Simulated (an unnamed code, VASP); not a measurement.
**Two plane-wave programs on LiC2**

INCAR

```
SYSTEM = LiC2
PREC = Accurate
ENCUT = 520
EDIFF = 1E-7
ISMEAR = 0
SIGMA = 0.1
LREAL = .FALSE.
LASPH = .TRUE.
NELM = 150
ALGO = Normal
ISIF = 2
LWAVE = .FALSE.
LCHARG = .FALSE.
ISPIN = 2
MAGMOM = 0 0 1 1 1 1
LORBIT = 11
GGA = PE
NBANDS = 24
```

File KPOINTS:

```
regular mesh
0
G
  4 4 6
  0 0 0
```

Contents of POSCAR:

```
LiC2
1.0
    3.8708501386     -4.0822692858      0.0000000000
    3.8708501386      4.0822692858      0.0000000000
    0.0000000000      0.0000000000      2.6404110080
Li C
2 4
Direct
    0.0000000000      0.5000000000      0.0000000000
    0.5000000000      0.0000000000      0.0000000000
    0.0051967146      0.1827531505      0.5000000000
    0.9948032854      0.8172468495      0.5000000000
    0.1827531505      0.0051967146      0.5000000000
    0.8172468495      0.9948032854      0.5000000000
```

Input for the unnamed code:

```yaml
crystal:
  lattice:
    - [3.8708501386, -4.0822692858, 0.0]
    - [3.8708501386, 4.0822692858, 0.0]
    - [0.0, 0.0, 2.640411008]
  atoms:
    - { symbol: Li, position: [0.0, 0.5, 0.0] }
    - { symbol: Li, position: [0.5, 0.0, 0.0] }
    - { symbol: C, position: [0.0051967146, 0.1827531505, 0.5], spin: 1.0 }
    - { symbol: C, position: [0.9948032854, 0.8172468495, 0.5], spin: 1.0 }
    - { symbol: C, position: [0.1827531505, 0.0051967146, 0.5], spin: 1.0 }
    - { symbol: C, position: [0.8172468495, 0.9948032854, 0.5], spin: 1.0 }
basis:
  ecutwfc: 420
kpoints:
  mp_grid: { grid: [4, 4, 6] }
hamiltonian:
  xc: pbe
scf:
  occupations: { method: gaussian, width: 0.1 }
  lower_state_search: "off"
output:
  forces: true
  stress: true
  eigenvalues: true
  populations: true
magnetization:
  spin_polarized: true
```

Alike in both runs: task single point; functional PBE; k mesh 4 × 4 × 6; occupations gaussian, width 0.1 eV; collinear spin.

```csv
,VASP,unnamed code
version,VASP 6.6.1,unnamed code
potentials or method,"VASP PAW PBE potentials, release 64 (Li_sv, C)","scalar-relativistic, plane waves, PAW"
plane-wave cutoff (eV),520,420
valence electrons in the cell,22,22
```

```csv
,VASP,unnamed code,unnamed code less VASP
gap on the k mesh at the Fermi level (eV),none,none,-
rms of the force components (eV/Å),0.049,0.003,-0.0467
net moment per atom (μB),0.00,0.00,0.000
```

Atom by atom the forces differ by 0.050 eV/Å (rms over components). A gap of «none» marks a metal or a gap that the smearing closes. The unnamed code's warnings: seeded moment not kept.

The k mesh is coarse, so the values compare programs but aren't converged. Noted on VASP's run: the cutoff is under 1.25 times that of the potentials, so the pressure is a little rough.

Time and hardware:

- unnamed code: 11 s of wall time on 1 thread of an Arm Neoverse V1, started by `dft run input.yaml --threads 1 --pin off --max-ram 2560MiB --backend cpu --events-out ev --progress --plain --runs-dir out`.

Each run was timed once on a host shared with other jobs, which can slow it. A time includes anything else that the run computed. The unnamed code was a development build. These times show the scale of the cost.
